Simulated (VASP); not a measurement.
# SiC5 (Cmm2) in VASP: single point with PBE

Aim: the single point of SiC5 with PBE.

All numbers are computed with VASP 6.6.1; they aren't measurements. Logs are shortened: lines on timing, memory, paths and dates and some standing lists are left out, and cuts for length are marked.

**1. The cell of the first run**

Symmetry: Cmm2, No. 35, orthorhombic system. Conventional cell: a = 5.101 Å, b = 8.043 Å, c = 5.170 Å, α = 90.00°, β = 90.00°, γ = 90.00°. Within 2.4 Å of Si (site symmetry mm2) lie 5 C at 1.83 to 1.98 Å. Within 1.8 Å of C (site symmetry 1) lie 2 C at 1.33 to 1.36 Å. C (site symmetry mm2) has 1 Si at 1.83 Å within 2.4 Å.

The cell was generated, and may not be a known phase.

**2. Single point, PBE**

The input, INCAR:

```
SYSTEM = SiC5
PREC     = Accurate       ! precision mode
ENCUT    = 600            ! plane-wave cutoff, eV
EDIFF    = 1E-6           ! SCF threshold, eV
ISMEAR   = 0              ! smearing method
SIGMA    = 0.2            ! smearing width, eV
LREAL    = .False.        ! projectors in reciprocal space
LASPH    = .True.         ! aspherical terms in the spheres
NELM     = 120            ! most SCF steps
ALGO     = Normal         ! electronic algorithm
ISIF     = 2              ! what is computed and relaxed
LWAVE    = .False.        ! write WAVECAR
LCHARG   = .False.        ! write CHGCAR
GGA      = PE             ! functional
NBANDS   = 21             ! bands
GGA_COMPAT= .False.
```

The input, KPOINTS:

```
regular mesh
0
Gamma
  4 4 3
  0 0 0
```

The input, POSCAR:

```
SiC5
1.0
    2.5506552746     -4.0214067020      0.0000000000
    2.5506552746      4.0214067020      0.0000000000
    0.0000000000      0.0000000000      5.1696502582
Si C
1 5
Direct
    0.0000000000      0.0000000000      0.1566302064
    0.0825907441      0.6567187555      0.2972910790
    0.9174092559      0.3432812445      0.2972910790
    0.6567187555      0.0825907441      0.2972910790
    0.3432812445      0.9174092559      0.2972910790
    0.0000000000      0.0000000000      0.8028411276
```

Potentials or basis: VASP PAW PBE potentials, release 64 (Si, C).

Command:

```
> cat potpaw_PBE.64/Si/POTCAR potpaw_PBE.64/C/POTCAR > POTCAR
> mpirun -np 1 vasp_std > vasp.out
```

OUTCAR:

```text
SYSTEM = SiC5
   PREC = Accurate
   ENCUT = 600
   EDIFF = 1E-6
   ISMEAR = 0
   LREAL = .False.
   LASPH = .True.
   NELM = 120
   ISIF = 2
   GGA = PE

 ion  position               nearest neighbor table
   1  0.000  0.000  0.157-   6 1.83   3 1.98   4 1.98   5 1.98   2 1.98
   2  0.083  0.657  0.297-   5 1.33   3 1.36   1 1.98
   3  0.917  0.343  0.297-   4 1.33   2 1.36   1 1.98
   4  0.657  0.083  0.297-   3 1.33   5 1.36   1 1.98
   5  0.343  0.917  0.297-   2 1.33   4 1.36   1 1.98
   6  0.000  0.000  0.803-   1 1.83

  LATTYP: Found a base centered orthorhombic cell.
 ALAT       =     5.1013105492
 B/A-ratio  =     1.5766170921
 C/A-ratio  =     1.0133965004

  Lattice vectors:

 A1 = (   2.5506552746,  -4.0214067020,   0.0000000000)
 A2 = (   2.5506552746,   4.0214067020,   0.0000000000)
 A3 = (   0.0000000000,   0.0000000000,   5.1696502582)

Analysis of symmetry for initial positions (statically):
=====================================================================
 Subroutine PRICEL returns:
 Original cell was already a primitive cell.

 Routine SETGRP: Setting up the symmetry group for a
 base centered orthorhombic supercell.

 Subroutine GETGRP returns: Found  4 space group operations
 (whereof  4 operations were pure point group operations)
 out of a pool of  8 trial point group operations.

The static configuration has the point symmetry C_2v.

Analysis of symmetry for dynamics (positions and initial velocities):
=====================================================================
 Subroutine PRICEL returns:
 Original cell was already a primitive cell.

 Routine SETGRP: Setting up the symmetry group for a
 base centered orthorhombic supercell.

 Subroutine GETGRP returns: Found  4 space group operations
 (whereof  4 operations were pure point group operations)
 out of a pool of  8 trial point group operations.

The dynamic configuration has the point symmetry C_2v.

 Subroutine INISYM returns: Found  4 space group operations
 (whereof  4 operations are pure point group operations),
 and found     1 'primitive' translations

----------------------------------------------------------------------------------------

                                     Primitive cell

  volume of cell :     106.0525

  direct lattice vectors                    reciprocal lattice vectors
     2.550655275 -4.021406702  0.000000000     0.196028058 -0.124334602  0.000000000
     2.550655275  4.021406702  0.000000000     0.196028058  0.124334602  0.000000000
     0.000000000  0.000000000  5.169650258     0.000000000  0.000000000  0.193436683

  length of vectors
     4.762095567  4.762095567  5.169650258     0.232133782  0.232133782  0.193436683

  position of ions in fractional coordinates (direct lattice)
     0.000000000  0.000000000  0.156630206
     0.082590744  0.656718756  0.297291079
     0.917409256  0.343281244  0.297291079
     0.656718756  0.082590744  0.297291079
     0.343281244  0.917409256  0.297291079
     0.000000000  0.000000000  0.802841128

  ion indices of the primitive-cell ions
   primitive index   ion index
                 1           1
                 2           2
                 3           3
                 4           4
                 5           5
                 6           6

----------------------------------------------------------------------------------------

 KPOINTS: regular mesh

Automatic generation of k-mesh.
 Grid dimensions read from file:
 generate k-points for:    4    4    3

 Generating k-lattice:

  Cartesian coordinates                     Fractional coordinates (reciprocal lattice)
     0.049007014 -0.031083650  0.000000000     0.250000000  0.000000000  0.000000000
     0.049007014  0.031083650  0.000000000     0.000000000  0.250000000  0.000000000
     0.000000000  0.000000000  0.064478894     0.000000000  0.000000000  0.333333333

  Length of vectors
     0.058033445  0.058033445  0.064478894

  Shift w.r.t. Gamma in fractional coordinates (k-lattice)
     0.000000000  0.000000000  0.000000000

 Subroutine IBZKPT returns following result:
 ===========================================

 Found     14 irreducible k-points:

 Following reciprocal coordinates:
            Coordinates               Weight
  0.000000  0.000000  0.000000      1.000000
  0.250000 -0.000000  0.000000      4.000000
  0.500000 -0.000000  0.000000      2.000000
  0.250000  0.250000  0.000000      2.000000
  0.500000  0.250000  0.000000      4.000000
 -0.250000  0.250000  0.000000      2.000000
  0.500000  0.500000  0.000000      1.000000
  0.000000  0.000000  0.333333      2.000000
  0.250000 -0.000000  0.333333      8.000000
  0.500000 -0.000000  0.333333      4.000000
  0.250000  0.250000  0.333333      4.000000
  0.500000  0.250000  0.333333      8.000000
 -0.250000  0.250000  0.333333      4.000000
  0.500000  0.500000  0.333333      2.000000
   k-points           NKPTS =     14   k-points in BZ     NKDIM =     14   number of bands    NBANDS=     21
   number of dos      NEDOS =    301   number of ions     NIONS =      6
   total plane-waves  NPLWV =  67200
   dimension x,y,z NGX =    40 NGY =   40 NGZ =   42
   dimension x,y,z NGXF=    80 NGYF=   80 NGZF=   84
   ions per type =               1   5
   NGX,Y,Z   is equivalent  to a cutoff of  13.96, 13.96, 13.51 a.u.
   NGXF,Y,Z  is equivalent  to a cutoff of  27.93, 27.93, 27.01 a.u.
 SYSTEM =  SiC5
   PREC   = accura    normal or accurate (medium, high low for compatibility)
   ISTART =      0    job   : 0-new  1-cont  2-samecut
   ICHARG =      2    charge: 1-file 2-atom 10-const
   ISPIN  =      1    spin polarized calculation?
   LNONCOLLINEAR =      F non collinear calculations
   LSORBIT =      F    spin-orbit coupling
   LASPH  =      T    aspherical Exc in radial PAW
   ENCUT  =  600.0 eV  44.10 Ry    6.64 a.u.   9.51  9.51 10.33*2*pi/ulx,y,z
   NELM   =    120;   NELMIN=  2; NELMDL= -5     # of ELM steps
   EDIFF  = 0.1E-05   stopping-criterion for ELM
   LREAL  =      F    real-space projection
   EDIFFG = 0.1E-04   stopping-criterion for IOM
   NSW    =      0    number of steps for IOM
   IBRION =     -1    ionic relax: 0-MD 1-quasi-New 2-CG
   NFREE  =      0    steps in history (QN), initial steepest desc. (CG)
   ISIF   =      2    stress and relaxation
   ISYM   =      2    0-nonsym 1-usesym 2-fastsym
   POTIM  = 0.5000    time-step for ionic-motion
   TEBEG  =    0.0;   TEEND  =   0.0 temperature during run
   PSTRESS=    0.0 pullay stress
   NELECT =      24.0000    total number of electrons
   NUPDOWN=      -1.0000    fix difference up-down
   EMIN   =  10.00;   EMAX   =-10.00  energy-range for DOS
   EFERMI =   0.00;   METHOD = LEGACY
   ISMEAR =     0;   SIGMA  =   0.20  broadening in eV -4-tet -1-fermi 0-gaus
   EFERMI_NEDOS =   21; number of points for ismear=-14 and -15
   IALGO  =     38    algorithm
   IMIX   =      4    mixing-type and parameters
     AMIX     =   0.40;   BMIX     =  1.00
     AMIX_MAG =   1.60;   BMIX_MAG =  1.00
  volume/ion in A,a.u.               =      17.68       119.28
  Fermi-wavevector in a.u.,A,eV,Ry     =   0.997635  1.885256 13.541542  0.995275
  Thomas-Fermi vector in A             =   2.129804
   LORBIT       =      0    0 simple, 1 ext, 2 COOP (PROOUT), +10 PAW based schemes
   GGA     = PE    functional components
   LHFCALC =     F    Hartree Fock is set to
   AEXX    =    0.0000 exact exchange contribution
   IVDW    =     0    specifies the selected vdW correction
   LEPSILON=     F    determine dielectric tensor
   LRPA    =     F    only Hartree local field effects (RPA)
 non-spin polarized calculation
 Gauss-broadening in eV      SIGMA  =   0.20
  energy-cutoff  :      600.00
  volume of cell :      106.05
 maximum number of plane-waves:      3556
 NGX is ok and might be reduce to    40

 number of electron      23.9999999 magnetization

 Free energy of the ion-electron system (eV)
  ---------------------------------------------------
  ext. energy  EPLUGINS =         0.00000000
  ---------------------------------------------------
  free energy    TOTEN  =       -40.76150626 eV

  energy without entropy =      -40.66506998  energy(sigma->0) =      -40.71328812

 E-fermi :   0.7764     XC(G=0):  -7.5205

 val. band max:        0.7199334009   @ k =   0.5000   0.5000   0.0000
 cond. band min:       0.7822504130   @ k =   0.2500  -0.0000   0.0000
 fundamental gap:      0.0623170120
 Fermi energy:         0.7763832820

 k-point     1 :       0.0000    0.0000    0.0000
  band No.  band energies     occupation
      1     -16.6400      2.00000
      2     -13.8299      2.00000
      3     -12.2858      2.00000
      4      -9.8395      2.00000
      5      -8.5485      2.00000
      6      -5.7962      2.00000
[... 13 lines left out ...]
     20       9.7200      0.00000
     21       9.8631      0.00000

 k-point     2 :       0.2500   -0.0000    0.0000
  band No.  band energies     occupation
      1     -16.3956      2.00000
      2     -14.6075      2.00000
      3     -11.4789      2.00000
      4      -9.9531      2.00000
      5      -8.7963      2.00000
      6      -5.8025      2.00000
[... 13 lines left out ...]
     20       9.2047      0.00000
     21       9.7794      0.00000

 k-point     3 :       0.5000   -0.0000    0.0000
  band No.  band energies     occupation
      1     -15.8512      2.00000
      2     -15.4734      2.00000
      3     -10.6644      2.00000
      4     -10.2230      2.00000
      5      -9.0886      2.00000
      6      -5.7764      2.00000
[... 13 lines left out ...]
     20       8.6691      0.00000
     21       9.5833      0.00000
[... 217 lines left out ...]
 k-point    13 :      -0.2500    0.2500    0.3333
  band No.  band energies     occupation
      1     -16.4622      2.00000
      2     -14.1232      2.00000
      3     -12.3453      2.00000
      4      -9.6656      2.00000
      5      -8.6524      2.00000
      6      -6.6877      2.00000
[... 13 lines left out ...]
     20       8.7534      0.00000
     21       8.9289      0.00000

 k-point    14 :       0.5000    0.5000    0.3333
  band No.  band energies     occupation
      1     -16.2523      2.00000
      2     -14.4524      2.00000
      3     -12.4045      2.00000
      4      -9.4450      2.00000
      5      -8.6801      2.00000
      6      -7.1487      2.00000
[... 13 lines left out ...]
     20       8.4355      0.00000
     21       9.2428      0.00000

------------------------ aborting loop because EDIFF is reached ----------------------------------------

  FORCE on cell =-STRESS in cart. coord.  units (eV):
  Direction    XX          YY          ZZ          XY          YZ          ZX
  --------------------------------------------------------------------------------------
  -------------------------------------------------------------------------------------
  Total        0.0786015      0.0804560     -0.4024097      0.0000000      0.0000000      0.0000000
  in kB        1.1874635      1.2154807     -6.0793627      0.0000000      0.0000000      0.0000000
  external PRESSURE =      -1.2254728 kB  Pullay stress =       0.0000000 kB

 VOLUME and BASIS-vectors are now :
 -----------------------------------------------------------------------------
  energy-cutoff  :      600.00
  volume of cell :      106.05
      direct lattice vectors                 reciprocal lattice vectors
     2.550655275 -4.021406702  0.000000000     0.196028058 -0.124334602  0.000000000
     2.550655275  4.021406702  0.000000000     0.196028058  0.124334602  0.000000000
     0.000000000  0.000000000  5.169650258     0.000000000  0.000000000  0.193436683

 POSITION                                       TOTAL-FORCE (eV/Angst)
 -----------------------------------------------------------------------------------
      0.00000      0.00000      0.80972         0.000000      0.000000      0.037125
      1.88572      2.30880      1.53689        -0.014321     -0.015694     -0.011952
      3.21559     -2.30880      1.53689         0.014321      0.015694     -0.011952
      1.88572     -2.30880      1.53689        -0.014321      0.015694     -0.011952
      3.21559      2.30880      1.53689         0.014321     -0.015694     -0.011952
      0.00000      0.00000      4.15041        -0.000000      0.000000      0.010681
 -----------------------------------------------------------------------------------
    total drift:                                0.000000     -0.000000      0.000314

  FREE ENERGIE OF THE ION-ELECTRON SYSTEM (eV)
  ---------------------------------------------------
  free  energy   TOTEN  =       -40.7615062574 eV

  energy  without entropy=      -40.6650699824  energy(sigma->0) =      -40.71328812
```

It took 58 s on 1 thread of Intel Xeon (Emerald Rapids), shared host; peak memory 0.24 GiB.

What came out:

```yaml
Free_energy: -40.7615 eV
Pressure: -0.1 GPa
Largest_force: 0.037 eV/Å
Band_gap_on_the_k_mesh: zero (bands 12 and 13 overlap by 0.18 eV)
```

Forces in eV/Å, atoms in the order of the input:
```
Si   0.000  0.000  0.037
C   -0.014 -0.016 -0.012
C    0.014  0.016 -0.012
C   -0.014  0.016 -0.012
C    0.014 -0.016 -0.012
C    0.000  0.000  0.011
```

Caveat: the k points lie up to 0.41 Å⁻¹ apart; semilocal functionals underestimate gaps, and a narrow one can read as zero.

The gap in the log of VASP goes by the Fermi energy; the results here count the filled bands.